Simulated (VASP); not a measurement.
# Lu3TlSe5 (P-62m) in VASP: single point with PBE

Aim: the single point of Lu3TlSe5 with PBE.

Everything below comes from runs of VASP 6.6.1. Logs are shortened: lines on timing, memory, paths and dates and some standing lists are left out, and cuts for length are marked.

### Step 1. The cell of the first run

It takes space group P-62m (No. 189, hexagonal). Conventional cell: a = 9.028 Å, b = 9.028 Å, c = 3.684 Å, α = 90.00°, β = 90.00°, γ = 120.00°. Lu (site symmetry m2m) has 6 Se at 2.65 to 3.20 Å within 3.5 Å. Within 4.0 Å of Tl (site symmetry -62m) lie 6 Se at 3.02 Å and 2 Tl at 3.68 Å. Within 3.5 Å of Se (site symmetry m2m) lie 2 Lu at 2.65 Å and 2 Tl at 3.02 Å and 2 Se at 3.36 Å. Within 4.2 Å of Se (site symmetry -6) lie 6 Lu at 3.20 Å and 5 Se at 3.36 to 3.68 Å.

The cell was generated, and may not be a known phase.

### Step 2. Single point, PBE

Contents of INCAR:

```
PREC = Accurate
ENCUT = 520
EDIFF = 1E-6
ISMEAR = 0
SIGMA = 0.02
LREAL = F
LASPH = T
NELM = 100
ALGO = Normal
ISIF = 2
LWAVE = F
LCHARG = F
GGA = PE
NBANDS = 69
```

Contents of KPOINTS:

```
Automatic mesh
0
Gamma
  6 6 8
```

Contents of POSCAR:

```
Lu3TlSe5
1.0
    9.0281015061      0.0000000000      0.0000000000
   -4.5140507531      7.8185652523      0.0000000000
    0.0000000000      0.0000000000      3.6838175227
Lu Tl Se
3 1 5
Direct
    0.4762354797      0.0000000000      0.0000000000
    0.0000000000      0.4762354797      0.0000000000
    0.5237645203      0.5237645203      0.0000000000
    0.0000000000      0.0000000000      0.0000000000
    0.2646441131      0.0000000000      0.5000000000
    0.0000000000      0.2646441131      0.5000000000
    0.7353558869      0.7353558869      0.5000000000
    0.3333333333      0.6666666667      0.5000000000
    0.6666666667      0.3333333333      0.5000000000
```

Potentials or basis: VASP PAW PBE potentials, release 64 (Lu, Tl_d, Se).

Launch:

```sh
$ cat potpaw_PBE.64/Lu/POTCAR potpaw_PBE.64/Tl_d/POTCAR potpaw_PBE.64/Se/POTCAR > POTCAR
$ mpirun -np 1 vasp_std > vasp.out
```

OUTCAR:

```text
PREC = Accurate
   ENCUT = 520
   EDIFF = 1E-6
   ISMEAR = 0
   LREAL = F
   LASPH = T
   NELM = 100
   ISIF = 2
   GGA = PE

 ion  position               nearest neighbor table
   1  0.476  0.000  0.000-   5 2.65   5 2.65   8 3.20   8 3.20   9 3.20   9 3.20
   2  0.000  0.476  0.000-   6 2.65   6 2.65   9 3.20   9 3.20   8 3.20   8 3.20
   3  0.524  0.524  0.000-   7 2.65   7 2.65   8 3.20   8 3.20   9 3.20   9 3.20
   4  0.000  0.000  0.000-   5 3.02   5 3.02   7 3.02   7 3.02   6 3.02   6 3.02
   5  0.265  0.000  0.500-   1 2.65   1 2.65   4 3.02   4 3.02
   6  0.000  0.265  0.500-   2 2.65   2 2.65   4 3.02   4 3.02
   7  0.735  0.735  0.500-   3 2.65   3 2.65   4 3.02   4 3.02
   8  0.333  0.667  0.500-   1 3.20   1 3.20   2 3.20   2 3.20   3 3.20   3 3.20
   9  0.667  0.333  0.500-   2 3.20   2 3.20   1 3.20   1 3.20   3 3.20   3 3.20

  LATTYP: Found a hexagonal cell.
 ALAT       =     9.0281015061
 C/A-ratio  =     0.4080390014

  Lattice vectors:

 A1 = (   9.0281015061,   0.0000000000,   0.0000000000)
 A2 = (  -4.5140507531,   7.8185652523,   0.0000000000)
 A3 = (   0.0000000000,   0.0000000000,   3.6838175227)

Analysis of symmetry for initial positions (statically):
=====================================================================
 Subroutine PRICEL returns:
 Original cell was already a primitive cell.

 Routine SETGRP: Setting up the symmetry group for a
 hexagonal supercell.

 Subroutine GETGRP returns: Found 12 space group operations
 (whereof 12 operations were pure point group operations)
 out of a pool of 24 trial point group operations.

The static configuration has the point symmetry D_3h.

Analysis of symmetry for dynamics (positions and initial velocities):
=====================================================================
 Subroutine PRICEL returns:
 Original cell was already a primitive cell.

 Routine SETGRP: Setting up the symmetry group for a
 hexagonal supercell.

 Subroutine GETGRP returns: Found 12 space group operations
 (whereof 12 operations were pure point group operations)
 out of a pool of 24 trial point group operations.

The dynamic configuration has the point symmetry D_3h.

 Subroutine INISYM returns: Found 12 space group operations
 (whereof 12 operations are pure point group operations),
 and found     1 'primitive' translations

----------------------------------------------------------------------------------------

                                     Primitive cell

  volume of cell :     260.0289

  direct lattice vectors                    reciprocal lattice vectors
     9.028101506  0.000000000  0.000000000     0.110765259  0.063950352  0.000000000
    -4.514050753  7.818565252  0.000000000     0.000000000  0.127900704  0.000000000
     0.000000000  0.000000000  3.683817523     0.000000000  0.000000000  0.271457528

  length of vectors
     9.028101506  9.028101506  3.683817523     0.127900704  0.127900704  0.271457528

  position of ions in fractional coordinates (direct lattice)
     0.476235480  0.000000000  0.000000000
     0.000000000  0.476235480  0.000000000
     0.523764520  0.523764520  0.000000000
     0.000000000  0.000000000  0.000000000
     0.264644113  0.000000000  0.500000000
     0.000000000  0.264644113  0.500000000
     0.735355887  0.735355887  0.500000000
     0.333333333  0.666666667  0.500000000
     0.666666667  0.333333333  0.500000000

  ion indices of the primitive-cell ions
   primitive index   ion index
                 1           1
                 2           2
                 3           3
                 4           4
                 5           5
                 6           6
                 7           7
                 8           8
                 9           9

----------------------------------------------------------------------------------------

 KPOINTS: Automatic mesh

Automatic generation of k-mesh.
 Grid dimensions read from file:
 generate k-points for:    6    6    8

 Generating k-lattice:

  Cartesian coordinates                     Fractional coordinates (reciprocal lattice)
     0.018460876  0.010658392  0.000000000     0.166666667 -0.000000000  0.000000000
     0.000000000  0.021316784  0.000000000     0.000000000  0.166666667  0.000000000
     0.000000000  0.000000000  0.033932191     0.000000000  0.000000000  0.125000000

  Length of vectors
     0.021316784  0.021316784  0.033932191

  Shift w.r.t. Gamma in fractional coordinates (k-lattice)
     0.000000000  0.000000000  0.000000000

 Subroutine IBZKPT returns following result:
 ===========================================

 Found     35 irreducible k-points:

 Following reciprocal coordinates:
            Coordinates               Weight
  0.000000  0.000000  0.000000      1.000000
  0.166667  0.000000  0.000000      6.000000
  0.333333  0.000000  0.000000      6.000000
  0.500000  0.000000  0.000000      3.000000
  0.166667  0.166667  0.000000      6.000000
  0.333333  0.166667  0.000000     12.000000
[... 16 lines left out ...]
  0.166667  0.000000  0.375000     12.000000
  0.333333  0.000000  0.375000     12.000000
 [... further k-points ...]
   k-points           NKPTS =     35   k-points in BZ     NKDIM =     35   number of bands    NBANDS=     69
   number of dos      NEDOS =    301   number of ions     NIONS =      9
   total plane-waves  NPLWV = 137200
   dimension x,y,z NGX =    70 NGY =   70 NGZ =   28
   dimension x,y,z NGXF=   140 NGYF=  140 NGZF=   56
   ions per type =               3   1   5
   NGX,Y,Z   is equivalent  to a cutoff of  12.89, 12.89, 12.64 a.u.
   NGXF,Y,Z  is equivalent  to a cutoff of  25.78, 25.78, 25.27 a.u.
 SYSTEM =  unknown system
   PREC   = accura    normal or accurate (medium, high low for compatibility)
   ISTART =      0    job   : 0-new  1-cont  2-samecut
   ICHARG =      2    charge: 1-file 2-atom 10-const
   ISPIN  =      1    spin polarized calculation?
   LNONCOLLINEAR =      F non collinear calculations
   LSORBIT =      F    spin-orbit coupling
   LASPH  =      T    aspherical Exc in radial PAW
   ENCUT  =  520.0 eV  38.22 Ry    6.18 a.u.  16.79 16.79  6.85*2*pi/ulx,y,z
   NELM   =    100;   NELMIN=  2; NELMDL= -5     # of ELM steps
   EDIFF  = 0.1E-05   stopping-criterion for ELM
   LREAL  =      F    real-space projection
   EDIFFG = 0.1E-04   stopping-criterion for IOM
   NSW    =      0    number of steps for IOM
   IBRION =     -1    ionic relax: 0-MD 1-quasi-New 2-CG
   NFREE  =      0    steps in history (QN), initial steepest desc. (CG)
   ISIF   =      2    stress and relaxation
   ISYM   =      2    0-nonsym 1-usesym 2-fastsym
   POTIM  = 0.5000    time-step for ionic-motion
   TEBEG  =    0.0;   TEEND  =   0.0 temperature during run
   PSTRESS=    0.0 pullay stress
   NELECT =     118.0000    total number of electrons
   NUPDOWN=      -1.0000    fix difference up-down
   EMIN   =  10.00;   EMAX   =-10.00  energy-range for DOS
   EFERMI =   0.00;   METHOD = LEGACY
   ISMEAR =     0;   SIGMA  =   0.02  broadening in eV -4-tet -1-fermi 0-gaus
   EFERMI_NEDOS =   21; number of points for ismear=-14 and -15
   IALGO  =     38    algorithm
   IMIX   =      4    mixing-type and parameters
     AMIX     =   0.40;   BMIX     =  1.00
     AMIX_MAG =   1.60;   BMIX_MAG =  1.00
  volume/ion in A,a.u.               =      28.89       194.97
  Fermi-wavevector in a.u.,A,eV,Ry     =   1.258041  2.377354 21.533511  1.582668
  Thomas-Fermi vector in A             =   2.391671
   LORBIT       =      0    0 simple, 1 ext, 2 COOP (PROOUT), +10 PAW based schemes
   GGA     = PE    functional components
   LHFCALC =     F    Hartree Fock is set to
   AEXX    =    0.0000 exact exchange contribution
   IVDW    =     0    specifies the selected vdW correction
   LEPSILON=     F    determine dielectric tensor
   LRPA    =     F    only Hartree local field effects (RPA)
 non-spin polarized calculation
 Gauss-broadening in eV      SIGMA  =   0.02
  energy-cutoff  :      520.00
  volume of cell :      260.03
 maximum number of plane-waves:      7070
 NGX is ok and might be reduce to    70

 number of electron     117.9999976 magnetization

 Free energy of the ion-electron system (eV)
  ---------------------------------------------------
  ext. energy  EPLUGINS =         0.00000000
  ---------------------------------------------------
  free energy    TOTEN  =       -41.90699830 eV

  energy without entropy =      -41.90699830  energy(sigma->0) =      -41.90699830

 E-fermi :   2.8598     XC(G=0):  -9.3480

 val. band max:        2.7739075822   @ k =   0.5000   0.0000   0.5000
 cond. band min:       3.3855142394   @ k =   0.0000   0.0000   0.5000
 fundamental gap:      0.6116066572
 Fermi energy:         2.8598353651

 k-point     1 :       0.0000    0.0000    0.0000
  band No.  band energies     occupation
      1     -54.0344      2.00000
      2     -54.0342      2.00000
      3     -54.0342      2.00000
      4     -24.7711      2.00000
      5     -24.7711      2.00000
      6     -24.7651      2.00000
[... 61 lines left out ...]
     68       5.9484      0.00000
     69       6.0490      0.00000

 k-point     2 :       0.1667    0.0000    0.0000
  band No.  band energies     occupation
      1     -54.0344      2.00000
      2     -54.0342      2.00000
      3     -54.0342      2.00000
      4     -24.7711      2.00000
      5     -24.7707      2.00000
      6     -24.7655      2.00000
[... 61 lines left out ...]
     68       6.0542      0.00000
     69       6.0985      0.00000

 k-point     3 :       0.3333    0.0000    0.0000
  band No.  band energies     occupation
      1     -54.0344      2.00000
      2     -54.0343      2.00000
      3     -54.0342      2.00000
      4     -24.7710      2.00000
      5     -24.7698      2.00000
      6     -24.7664      2.00000
[... 1501 lines left out ...]
     68       6.1079      0.00000
     69       6.2349      0.00000

 k-point    24 :       0.3333    0.0000    0.3750
  band No.  band energies     occupation
      1     -54.0309      2.00000
      2     -54.0308      2.00000
      3     -54.0307      2.00000
      4     -24.7498      2.00000
      5     -24.7487      2.00000
      6     -24.7458      2.00000
[... 61 lines left out ...]
     68       6.1088      0.00000
     69       6.2141      0.00000

 [... further k-points ...]
[... 5 lines left out ...]
  --------------------------------------------------------------------------------------
  -------------------------------------------------------------------------------------
  Total        0.1943578      0.1943578      0.3462573     -0.0000000      0.0000000     -0.0000000
  in kB        1.1975428      1.1975428      2.1334765     -0.0000000      0.0000000     -0.0000000
  external PRESSURE =       1.5095207 kB  Pullay stress =       0.0000000 kB

 VOLUME and BASIS-vectors are now :
 -----------------------------------------------------------------------------
  energy-cutoff  :      520.00
  volume of cell :      260.03
      direct lattice vectors                 reciprocal lattice vectors
     9.028101506  0.000000000  0.000000000     0.110765259  0.063950352  0.000000000
    -4.514050753  7.818565252  0.000000000     0.000000000  0.127900704  0.000000000
     0.000000000  0.000000000  3.683817523     0.000000000  0.000000000  0.271457528

 POSITION                                       TOTAL-FORCE (eV/Angst)
 -----------------------------------------------------------------------------------
      4.29950      0.00000      0.00000         0.048926     -0.000000     -0.000000
     -2.14975      3.72348      0.00000        -0.024463      0.042371     -0.000000
      2.36430      4.09509      0.00000        -0.024463     -0.042371      0.000000
      0.00000      0.00000      0.00000         0.000000     -0.000000      0.000000
      2.38923      0.00000      1.84191        -0.046558     -0.000000      0.000000
     -1.19462      2.06914      1.84191         0.023279     -0.040321      0.000000
      3.31943      5.74943      1.84191         0.023279      0.040321     -0.000000
     -0.00000      5.21238      1.84191         0.000000     -0.000000      0.000000
      4.51405      2.60619      1.84191         0.000000     -0.000000      0.000000
 -----------------------------------------------------------------------------------
    total drift:                                0.000002      0.000004     -0.000003

  FREE ENERGIE OF THE ION-ELECTRON SYSTEM (eV)
  ---------------------------------------------------
  free  energy   TOTEN  =       -41.9069983023 eV

  energy  without entropy=      -41.9069983023  energy(sigma->0) =      -41.90699830
```

It took 28 min on 1 thread of AMD EPYC (Zen 3), shared host; peak memory 0.7 GiB.

What came out:

```yaml
Free_energy: -41.9070 eV
Pressure: 0.2 GPa
Largest_force: 0.049 eV/Å
Band_gap_on_the_k_mesh: 0.61 eV (least direct gap 0.80 eV)
```

Forces on the atoms (eV/Å):
```
Lu   0.049  0.000  0.000
Lu  -0.024  0.042  0.000
Lu  -0.024 -0.042  0.000
Tl   0.000  0.000  0.000
Se  -0.047  0.000  0.000
Se   0.023 -0.040  0.000
Se   0.023  0.040  0.000
Se   0.000  0.000  0.000
Se   0.000  0.000  0.000
```

Stress tensor (GPa, compression positive):
```
0.12 0.00 0.00
0.00 0.12 0.00
0.00 0.00 0.21
```

Caveat: spin-orbit coupling is left out, which moves the levels of the heavy elements. A k mesh can miss the band edges.
